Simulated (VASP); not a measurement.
# Pb (Fd-3m) in VASP: a series of runs, part 2 of 2

VASP 6.6.1. Earlier steps stand in the parts before.

### 3 Single point, r2SCAN

This run uses another cell than the first one, of 42.09 Å³/atom, 1.077 times its volume.

Contents of POSCAR:

```
Pb
1.0
    0.0000000000      3.4784875806      3.4784875806
    3.4784875806      0.0000000000      3.4784875806
    3.4784875806      3.4784875806      0.0000000000
Pb
2
Direct
    0.0000000000      0.0000000000      0.0000000000
    0.2500000000      0.2500000000      0.2500000000
```

Contents of INCAR.step1:

```
SYSTEM = Pb
  PREC = Accurate
  ENCUT = 520
  ISMEAR = 0
  SIGMA = 0.1
  LREAL = .False.
  LASPH = .True.
  NELM = 100
  NBANDS = 21
  GGA = PE
  ALGO = Normal
  EDIFF = 1E-4
  LWAVE = .True.
  LCHARG = .False.
```

Contents of INCAR.step2:

```
SYSTEM = Pb
  PREC = Accurate
  ENCUT = 520
  EDIFF = 1E-6
  ISMEAR = 0
  SIGMA = 0.1
  LREAL = .False.
  LASPH = .True.
  NELM = 100
  ALGO = Normal
  ISIF = 2
  LWAVE = .False.
  LCHARG = .False.
  METAGGA = R2SCAN
  LMIXTAU = .True.
  NBANDS = 21
  ISTART = 1
```

Contents of KPOINTS:

```
Automatic mesh
0
Gamma
  12 12 12
  0 0 0
```

Potentials or basis: VASP PAW PBE potentials, release 64 (Pb_d).

On the command line:

```sh
$ cat potpaw_PBE.64/Pb_d/POTCAR > POTCAR
$ cp INCAR.step1 INCAR
$ mpirun -np 1 vasp_std > vasp.out
$ cp INCAR.step2 INCAR
$ mpirun -np 1 vasp_std > vasp.out
```

OUTCAR:

```text
SYSTEM = Pb
   PREC = Accurate
   ENCUT = 520
   EDIFF = 1E-6
   ISMEAR = 0
   LREAL = .False.
   LASPH = .True.
   NELM = 100
   ISIF = 2
   METAGGA = R2SCAN
   ISTART = 1

 ion  position               nearest neighbor table
   1  0.000  0.000  0.000-   2 3.01   2 3.01   2 3.01   2 3.01
   2  0.250  0.250  0.250-   1 3.01   1 3.01   1 3.01   1 3.01

  LATTYP: Found a face centered cubic cell.
 ALAT       =     6.9569751612

  Lattice vectors:

 A1 = (   0.0000000000,   3.4784875806,   3.4784875806)
 A2 = (   3.4784875806,   0.0000000000,   3.4784875806)
 A3 = (   3.4784875806,   3.4784875806,   0.0000000000)

Analysis of symmetry for initial positions (statically):
=====================================================================
 Subroutine PRICEL returns:
 Original cell was already a primitive cell.

 Routine SETGRP: Setting up the symmetry group for a
 face centered cubic supercell.

 Subroutine GETGRP returns: Found 48 space group operations
 (whereof 24 operations were pure point group operations)
 out of a pool of 48 trial point group operations.

The static configuration has the point symmetry T_d .
 The point group associated with its full space group is O_h .

Analysis of symmetry for dynamics (positions and initial velocities):
=====================================================================
 Subroutine PRICEL returns:
 Original cell was already a primitive cell.

 Routine SETGRP: Setting up the symmetry group for a
 face centered cubic supercell.

 Subroutine GETGRP returns: Found 48 space group operations
 (whereof 24 operations were pure point group operations)
 out of a pool of 48 trial point group operations.

The dynamic configuration has the point symmetry T_d .
 The point group associated with its full space group is O_h .

 Subroutine INISYM returns: Found 48 space group operations
[... 110 lines left out ...]
   EMIN   =  10.00;   EMAX   =-10.00  energy-range for DOS
   EFERMI =   0.00;   METHOD = LEGACY
   ISMEAR =     0;   SIGMA  =   0.10  broadening in eV -4-tet -1-fermi 0-gaus
   EFERMI_NEDOS =   21; number of points for ismear=-14 and -15
   IALGO  =     38    algorithm
   IMIX   =      4    mixing-type and parameters
     AMIX     =   0.40;   BMIX     =  1.00
     AMIX_MAG =   1.60;   BMIX_MAG =  1.00
  volume/ion in A,a.u.               =      42.09       284.03
  Fermi-wavevector in a.u.,A,eV,Ry     =   1.134298  2.143512 17.505681  1.286631
  Thomas-Fermi vector in A             =   2.271002
   LORBIT       =      0    0 simple, 1 ext, 2 COOP (PROOUT), +10 PAW based schemes
   METAGGA = R2SCAN    functional components
   LHFCALC =     F    Hartree Fock is set to
   AEXX    =    0.0000 exact exchange contribution
   IVDW    =     0    specifies the selected vdW correction
   LEPSILON=     F    determine dielectric tensor
   LRPA    =     F    only Hartree local field effects (RPA)
 non-spin polarized calculation
 Gauss-broadening in eV      SIGMA  =   0.10
  energy-cutoff  :      520.00
  volume of cell :       84.18
 maximum number of plane-waves:      2285
 NGX is ok and might be reduce to    40
   NGX = 19   NGY = 19   NGZ = 19

 number of electron      27.9999999 magnetization

 Free energy of the ion-electron system (eV)
  ---------------------------------------------------
  ext. energy  EPLUGINS =         0.00000000
  ---------------------------------------------------
  free energy    TOTEN  =      -112.20311196 eV

  energy without entropy =     -112.19936830  energy(sigma->0) =     -112.20124013

 E-fermi :   3.8908     XC(G=0):  -8.9002

 val. band max:        3.8823239223   @ k =  -0.1667   0.0833   0.0000
 cond. band min:       3.9058973863   @ k =  -0.4167   0.0833   0.0000
 fundamental gap:      0.0235734640
 Fermi energy:         3.8907621535

 k-point     1 :       0.0000    0.0000    0.0000
  band No.  band energies     occupation
      1     -13.8283      2.00000
      2     -13.8283      2.00000
      3     -13.8283      2.00000
      4     -13.7517      2.00000
      5     -13.7517      2.00000
      6     -13.3327      2.00000
[... 565 lines left out ...]
     20      11.6282      0.00000
     21      12.0945      0.00000

 [... further k-points ...]

------------------------ aborting loop because EDIFF is reached ----------------------------------------

  FORCE on cell =-STRESS in cart. coord.  units (eV):
  Direction    XX          YY          ZZ          XY          YZ          ZX
  --------------------------------------------------------------------------------------
  -------------------------------------------------------------------------------------
  Total       -0.0503758     -0.0503758     -0.0503758     -0.0000000     -0.0000000      0.0000000
  in kB       -0.9588064     -0.9588064     -0.9588064     -0.0000000     -0.0000000      0.0000000
  external PRESSURE =      -0.9588064 kB  Pullay stress =       0.0000000 kB

 VOLUME and BASIS-vectors are now :
 -----------------------------------------------------------------------------
  energy-cutoff  :      520.00
  volume of cell :       84.18
      direct lattice vectors                 reciprocal lattice vectors
     0.000000000  3.478487581  3.478487581    -0.143740631  0.143740631  0.143740631
     3.478487581  0.000000000  3.478487581     0.143740631 -0.143740631  0.143740631
     3.478487581  3.478487581  0.000000000     0.143740631  0.143740631 -0.143740631

 POSITION                                       TOTAL-FORCE (eV/Angst)
 -----------------------------------------------------------------------------------
      0.00000      0.00000      0.00000        -0.000000     -0.000000     -0.000000
      1.73924      1.73924      1.73924         0.000000      0.000000      0.000000
 -----------------------------------------------------------------------------------
    total drift:                               -0.000000     -0.000000      0.000000

  FREE ENERGIE OF THE ION-ELECTRON SYSTEM (eV)
  ---------------------------------------------------
  free  energy   TOTEN  =      -112.2031119576 eV

  energy  without entropy=     -112.1993682976  energy(sigma->0) =     -112.20124013
```

It took 7.9 min on 1 thread of Intel Xeon 6975P-C, shared host; peak memory 0.31 GiB.

Results:

* Free energy: -112.2031 eV
* Pressure: -0.1 GPa
* Band gap on the k mesh: zero (band 14 reaches 4.26 eV, above the bottom of band 15 at 3.12 eV)

Levels at points of the mesh, in eV from the Fermi level:
```
           k point  band 10  band 11  band 12  band 13  band 14  band 15  band 16  band 17  band 18  band 19
(0.00, 0.00, 0.00)   -17.20   -11.42    -4.07     0.37     0.37     0.37     2.54     2.54     2.54     4.42
(0.50, 0.00, 0.00)   -17.14   -10.06    -7.29    -0.89    -0.77    -0.77     3.70     3.70     5.76     7.45
(0.50, 0.50, 0.00)   -17.11    -8.73    -8.73    -1.99    -1.99     1.01     1.01     7.37     7.37     8.42
```

Caveat: the PAW data sets were made with another functional, which shifts forces and pressure a little; spin-orbit coupling is left out, which moves the levels of the heavy elements.
